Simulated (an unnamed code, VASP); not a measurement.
This is a calculation of Rb3Zn for VASP 6.6.1.

The input INCAR:

```
  PREC = Accurate
  ENCUT = 520
  EDIFF = 1E-6
  ISMEAR = -1
  SIGMA = 0.05
  LREAL = F
  LASPH = T
  NELM = 80
  ALGO = Fast
  ISIF = 2
  LWAVE = F
  LCHARG = F
  GGA = PE
  NBANDS = 28
```

KPOINTS

```
regular mesh
0
Gamma
  6 6 6
```

Contents of POSCAR:

```
Rb3Zn
1.0
   -3.2012661432      3.2012661432      6.4414396921
    3.2012661432     -3.2012661432      6.4414396921
    3.2012661432      3.2012661432     -6.4414396921
Rb Zn
3 1
Direct
    0.5000000000      0.5000000000      0.0000000000
    0.2500000000      0.7500000000      0.5000000000
    0.7500000000      0.2500000000      0.5000000000
    0.0000000000      0.0000000000      0.0000000000
```

Potentials or basis: VASP PAW PBE potentials, release 64 (Rb_sv, Zn).

Command:

```bash
$ cat potpaw_PBE.64/Rb_sv/POTCAR potpaw_PBE.64/Zn/POTCAR > POTCAR
$ mpirun -np 1 vasp_std > vasp.out
```

**Question.** Translate it to the unnamed code. Potentials there: unnamed-code PAW.

**Answer.** As run (the cutoff follows the program's own potentials):

input.yaml

```yaml
crystal:
  lattice:
    - [-3.2012661432, 3.2012661432, 6.4414396921]
    - [3.2012661432, -3.2012661432, 6.4414396921]
    - [3.2012661432, 3.2012661432, -6.4414396921]
  atoms:
    - { symbol: Rb, position: [0.5, 0.5, 0.0] }
    - { symbol: Rb, position: [0.25, 0.75, 0.5] }
    - { symbol: Rb, position: [0.75, 0.25, 0.5] }
    - { symbol: Zn, position: [0.0, 0.0, 0.0] }
hamiltonian:
  xc: pbe
  pseudopotentials: { kind: paw }
kpoints:
  mp_grid: { grid: [6, 6, 6] }
scf:
  occupations: { method: fermi_dirac, width: 0.05 }
output:
  forces: true
  stress: true
  eigenvalues: true
```

Potentials or basis: unnamed-code PAW.

The run is started by

```console
$ dft run input.yaml --threads 2 --pin off --max-ram 5120MiB --backend cpu --events-out ev --progress --plain --runs-dir out
```

Both were run:

|  | VASP | unnamed code | unnamed code less VASP |
| --- | --- | --- | --- |
| gap on the k mesh at the Fermi level (eV) | none | none | - |
| pressure (GPa) | -0.1 | -0.1 | 0.00 |
| traceless stress, the component that is largest in VASP (GPa) | -0.05 | -0.05 | 0.000 |

A gap of «none» marks a metal or a gap that the smearing closes.

Run times:

|  | VASP | unnamed code |
| --- | --- | --- |
| wall time | not given | 13 s |
| run on | 1 core | 2 threads |
| processor | Intel Xeon 6975P-C (Granite Rapids) | Intel Xeon at 2.5 GHz (Skylake/Cascade Lake) |
| launch command | `mpirun -np 1 vasp_std > vasp.out` | `dft run input.yaml --threads 2 --pin off --max-ram 5120MiB --backend cpu --events-out ev --progress --plain --runs-dir out` |

Each time is that of a single run on a host shared with other jobs, which can slow it. A time includes anything else that the run computed. The unnamed code was a development build.
